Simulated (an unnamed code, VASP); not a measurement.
## One calculation of HC20, two programs

```
C H
1.0
     7.20155    0.00000    0.00000
    -3.31941    7.79078    0.00000
     0.00000    0.00000   22.79168
C H
40 2
Direct
  0.25011 0.16670 0.17550
  0.25011 0.66670 0.17550
  0.75011 0.16670 0.17550
  0.75011 0.66670 0.17550
  0.24989 0.33330 0.17550
  0.24989 0.83330 0.17550
  0.74989 0.33330 0.17550
  0.74989 0.83330 0.17550
  0.25011 0.41670 0.22913
  0.25011 0.91670 0.22913
  0.75011 0.41670 0.22913
  0.75011 0.91670 0.22913
  0.24989 0.08330 0.22913
  0.24989 0.58330 0.22913
  0.74989 0.08330 0.22913
  0.74989 0.58330 0.22913
  0.25005 0.16765 0.28273
  0.25005 0.66765 0.28273
  0.75005 0.16765 0.28273
  0.75005 0.66765 0.28273
  0.24995 0.33235 0.28273
  0.24995 0.83235 0.28273
  0.74995 0.33235 0.28273
  0.74995 0.83235 0.28273
  0.25006 0.41834 0.33654
  0.25006 0.91834 0.33654
  0.75006 0.41834 0.33654
  0.75006 0.91834 0.33654
  0.24994 0.08166 0.33654
  0.24994 0.58166 0.33654
  0.74994 0.08166 0.33654
  0.74994 0.58166 0.33654
  0.25019 0.17717 0.38574
  0.25019 0.67717 0.38574
  0.75019 0.17717 0.38574
  0.75019 0.67717 0.38574
  0.24981 0.32283 0.38574
  0.24981 0.82283 0.38574
  0.74981 0.32283 0.38574
  0.74981 0.82283 0.38574
  0.99981 0.26857 0.49982
  0.99981 0.37709 0.49982
```

Alike in both runs: task single point; functional LDA; k mesh 4 × 4 × 1; occupations gaussian, width 0.05 eV; no spin polarisation.

```csv
,VASP,unnamed code
version,VASP 6.6.1,unnamed code
potentials or method,"VASP PAW LDA potentials, release 64 (C, H)","scalar-relativistic, plane waves, PAW"
plane-wave cutoff (eV),520,420
valence electrons in the cell,162,162
```

The unnamed code gave:

| Item | Value |
| --- | --- |
| gap on the k mesh at the Fermi level (eV) | none |
| rms of the force components (eV/Å) | 1.831 |

Question: What did VASP give for the same quantities?

Answer: gap on the k mesh at the Fermi level (eV): none; rms of the force components (eV/Å): 1.822.

The unnamed code warns that its potentials were made for another functional, while VASP's fit it. LDA's correlation is that of Perdew and Zunger in VASP and of Perdew and Wang (1992) in the unnamed code. Atom by atom the forces differ by 0.029 eV/Å (rms over components). A gap of «none» marks a metal or a gap that the smearing closes. The unnamed code's warnings: xc potential rough in thin density.

Run times:

- unnamed code: 115 s of wall time on 4 threads of an Arm Neoverse N1, started by `dft run input.yaml --threads 4 --pin off --max-ram 12288MiB --backend cpu --events-out ev --progress --plain --runs-dir out`.

Each time is that of a single run on a host shared with other jobs, which can slow it. A time includes anything else that the run computed. The unnamed code was a development build. These times show the scale of the cost.
